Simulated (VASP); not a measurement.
Set up this calculation in VASP 6.6.1, as the native input.

* Task: relaxation of cell and atoms
* Functional: PBE
* Potentials or basis: VASP PAW PBE potentials, release 64 (Ga_d, Sb)
* Cutoff: 500 eV
* k mesh: 8 × 8 × 8
* Occupations: gaussian, width 0.01 eV
* Spin: no spin polarisation
* Dipole correction: no
* Further INCAR settings: ALGO = Normal; EDIFF = 1e-07; IBRION = 2; EDIFFG = -0.002; NSW = 100; ISIF = 3

The structure of GaSb lies in POSCAR:

```
GaSb
1.0
    0.0000000000      3.0480000000      3.0480000000
    3.0480000000      0.0000000000      3.0480000000
    3.0480000000      3.0480000000      0.0000000000
Ga Sb
1 1
Direct
    0.0000000000      0.0000000000      0.0000000000
    0.2500000000      0.2500000000      0.2500000000
```

These files were run (other wordings do the same):

INCAR

```
SYSTEM = GaSb
PREC = Accurate
ENCUT = 500
EDIFF = 1E-7
ISMEAR = 0
SIGMA = 0.01
LREAL = .FALSE.
LASPH = .TRUE.
NELM = 120
ALGO = Normal
ISIF = 3
LWAVE = .FALSE.
LCHARG = .FALSE.
GGA = PE
IBRION = 2
NSW = 100
EDIFFG = -0.002
GGA_COMPAT = .FALSE.
NELMIN = 4
```

KPOINTS

```
Automatic mesh
0
G
  8 8 8
  0 0 0
```

Potentials or basis: VASP PAW PBE potentials, release 64 (Ga_d, Sb).

Launch:

```console
$ cat potpaw_PBE.64/Ga_d/POTCAR potpaw_PBE.64/Sb/POTCAR > POTCAR
$ mpirun -np 1 vasp_std > vasp.out
```

Results of the run:

```json
{
 "Relaxed volume": "30.04 Å³/atom",
 "Relaxed cell": "a = 4.396 Å, b = 4.396 Å, c = 4.396 Å, α = 60.00°, β = 60.00°, γ = 60.00°",
 "Space group after relaxing (to 0.1 Å)": "F-43m (No. 216)",
 "Energy gained by relaxing": "15.3 meV/atom",
 "Ionic steps": "19",
 "Pressure after relaxing": "0.0 GPa",
 "Band gap on the k mesh": "zero (filled and empty bands touch)"
}
```

Caveat: semilocal functionals underestimate gaps, and a narrow one can read as zero; spin-orbit coupling is left out, which moves the levels of the heavy elements.

It took 2.4 min on 1 thread of Intel Xeon 8481C (shared host), peak memory 0.2 GiB.
